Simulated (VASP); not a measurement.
Input of a VASP 6.6.1 run:

POSCAR

```
GdZn
1.0
    3.5446718457      0.0000000000      0.0000000000
    0.0000000000      3.5446718457      0.0000000000
    0.0000000000      0.0000000000      3.5446718457
Gd Zn
1 1
Direct
    0.0000000000      0.0000000000      0.0000000000
    0.5000000000      0.5000000000      0.5000000000
```

File INCAR.step1:

```
SYSTEM = GdZn
PREC     = Accurate       ! precision mode
ENCUT    = 520            ! plane-wave cutoff, eV
EDIFF    = 1E-6           ! SCF threshold, eV
ISMEAR   = 0              ! smearing method
SIGMA    = 0.1            ! smearing width, eV
LREAL    = .FALSE.        ! projectors in reciprocal space
LASPH    = .TRUE.         ! aspherical terms in the spheres
NELM     = 150            ! most SCF steps
ALGO     = Normal         ! electronic algorithm
ISIF     = 2              ! what is computed and relaxed
LWAVE    = .FALSE.        ! write WAVECAR
LCHARG   = .TRUE.         ! write CHGCAR
ISPIN    = 2              ! spin polarisation
MAGMOM   = 8.01 0         ! initial moments
LMAXMIX  = 6              ! l up to which the mixer works
LDAU     = .TRUE.         ! DFT+U
LDAUTYPE = 2            
LDAUL    = 3 -1           ! shell
LDAUU    = 6 0            ! U, eV
LDAUJ    = 0 0          
LDAUPRINT= 1            
GGA      = PS             ! functional
NBANDS   = 26             ! bands
```

KPOINTS.step1

```
regular mesh
0
G
  16 16 16
  0 0 0
```

File INCAR.step2:

```
SYSTEM = GdZn
PREC     = Accurate       ! precision mode
ENCUT    = 520            ! plane-wave cutoff, eV
EDIFF    = 1E-6           ! SCF threshold, eV
ISMEAR   = -5             ! smearing method
SIGMA    = 0.1            ! smearing width, eV
LREAL    = .FALSE.        ! projectors in reciprocal space
LASPH    = .TRUE.         ! aspherical terms in the spheres
NELM     = 150            ! most SCF steps
ALGO     = Normal         ! electronic algorithm
ISIF     = 2              ! what is computed and relaxed
LWAVE    = .FALSE.        ! write WAVECAR
LCHARG   = .FALSE.        ! write CHGCAR
ISPIN    = 2              ! spin polarisation
MAGMOM   = 8.01 0         ! initial moments
LORBIT   = 11             ! projections on sites
LMAXMIX  = 6              ! l up to which the mixer works
LDAU     = .TRUE.         ! DFT+U
LDAUTYPE = 2            
LDAUL    = 3 -1           ! shell
LDAUU    = 6 0            ! U, eV
LDAUJ    = 0 0          
LDAUPRINT= 1            
GGA      = PS             ! functional
NBANDS   = 26             ! bands
NEDOS    = 2001           ! points of the DOS
ICHARG   = 11             ! starting density
```

KPOINTS.step2

```
regular mesh
0
G
  24 24 24
  0 0 0
```

Potentials or basis: VASP PAW PBE potentials, release 64 (Gd, Zn).

Launch:

```console
$ cat potpaw_PBE.64/Gd/POTCAR potpaw_PBE.64/Zn/POTCAR > POTCAR
$ cp INCAR.step1 INCAR
$ cp KPOINTS.step1 KPOINTS
$ mpirun -np 1 vasp_std > vasp.out
$ cp INCAR.step2 INCAR
$ cp KPOINTS.step2 KPOINTS
$ mpirun -np 1 vasp_std > vasp.out
```

Problem. Estimate the site moments.

Solution. Gd +7.08; Zn +0.02 μB.

Problem. Estimate the net moment.

Solution. 7.67 μB per cell.

Eigenvalues of the final occupation matrices:
```csv
site,spin,trace,eigenvalues
site 1 f,1,6.93,0.99 0.99 0.99 0.99 0.99 0.99 0.99
site 1 f,2,0.01,0.00 0.00 0.00 0.00 0.00 0.00 0.00
```

Caveat: spin-orbit coupling is left out, which moves the levels of the heavy elements. The state reached can hang on the start; a lower one may exist.

The VASP run behind this (2 atoms in its input) took 7.9 min of wall time on one MPI rank of Intel Xeon 6975P-C (Granite Rapids). The host was shared, so the time is rough.
